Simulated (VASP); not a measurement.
A run of VASP 6.6.1:

The input INCAR:

```
  ALGO = Normal
  EDIFF = 1E-8
  ENCUT = 520
  GGA = PE
  ISIF = 2
  ISMEAR = -1
  ISPIN = 2
  KPAR = 2
  LASPH = T
  LCHARG = F
  LEFG = T
  LORBIT = 11
  LREAL = Auto
  LWAVE = F
  MAGMOM = 0 0 0 0 0 0.05 0 0 0 0.01 0 0 0 0.02 0 0 0.04 0 0 0 0.02 0.01 0.01 0.05 0.02 0 0 0.02 0 0 0.03 0.07
  NBANDS = 91
  NCORE = 2
  NELECT = 129.0
  NELM = 150
  NUPDOWN = 1.0
  PREC = Accurate
  SIGMA = 0.01
```

File KPOINTS:

```
Automatic mesh
0
Gamma
  2 2 2
  0.5 0.5 0.5
```

File POSCAR:

```
Al16N15F
1.0
    6.2595139128      0.0000000578      0.0000000000
   -3.1297570064      5.4208980350      0.0000000000
    0.0000000000      0.0000000000     10.0348065929
Al N F
16 15 1
Direct
    0.3305033290      0.1635023281      0.2500798298
    0.1701903232      0.3367689689      0.5019891045
    0.3395144760      0.1747453844      0.7539442769
    0.1696574396      0.3360183941      1.0020820807
    0.3326857239      0.6671104449      0.2512879955
    0.1825727045      0.8459180026      0.5117649783
    0.3394703970      0.6675833906      0.7539727472
    0.1720843597      0.8366946564      0.9980198221
    0.8354539201      0.1675319660      0.2475387003
    0.6560961721      0.3120173645      0.5045721996
    0.8420852687      0.1725888053      0.7517555654
    0.6663863758      0.3301228785      0.9972648368
    0.8263574107      0.6607332926      0.2191283409
    0.6676115356      0.8465394733      0.5060803281
    0.8440516022      0.6740126874      0.7512569382
    0.6673614241      0.8379274453      0.9976172781
    0.3338858922      0.1674974542      0.4406117752
    0.1696372780      0.3334323380      0.1920583217
    0.3340422764      0.1709281257      0.9415419173
    0.1736753617      0.3364649453      0.6904827699
    0.3364686469      0.6736629774      0.4424878002
    0.1653992919      0.8297961125      0.1907751891
    0.3345313422      0.6684925614      0.9418211265
    0.1823959419      0.8411535468      0.6984489627
    0.8364539557      0.1729048780      0.4386458482
    0.6628953012      0.3235292383      0.1870854546
    0.8366364636      0.1710095901      0.9395437272
    0.6748053919      0.3391038139      0.6898193119
    0.6660816381      0.8351076800      0.1883940136
    0.8340173937      0.6692518865      0.9431345529
    0.6738118757      0.8355674097      0.6920652559
    0.7342365931      0.6054003904      0.4061634622
```

Potentials or basis: VASP PAW PBE potentials, release 64 (Al, N, F).

The run is started by

```bash
$ cat potpaw_PBE.64/Al/POTCAR potpaw_PBE.64/N/POTCAR potpaw_PBE.64/F/POTCAR > POTCAR
$ mpirun -np 4 vasp_std > vasp.out
```

Hardware: 4 MPI ranks on AMD EPYC 7R43 64-Core Processor (Zen 3) (shared host).

Task: Estimate the wall time of this run.

Result: Run time: 9 min on 4 MPI ranks on AMD EPYC 7R43 64-Core Processor (Zen 3), on a shared host, peak memory 0.48 GiB a rank. Counts: scf iterations 20, k points 12.
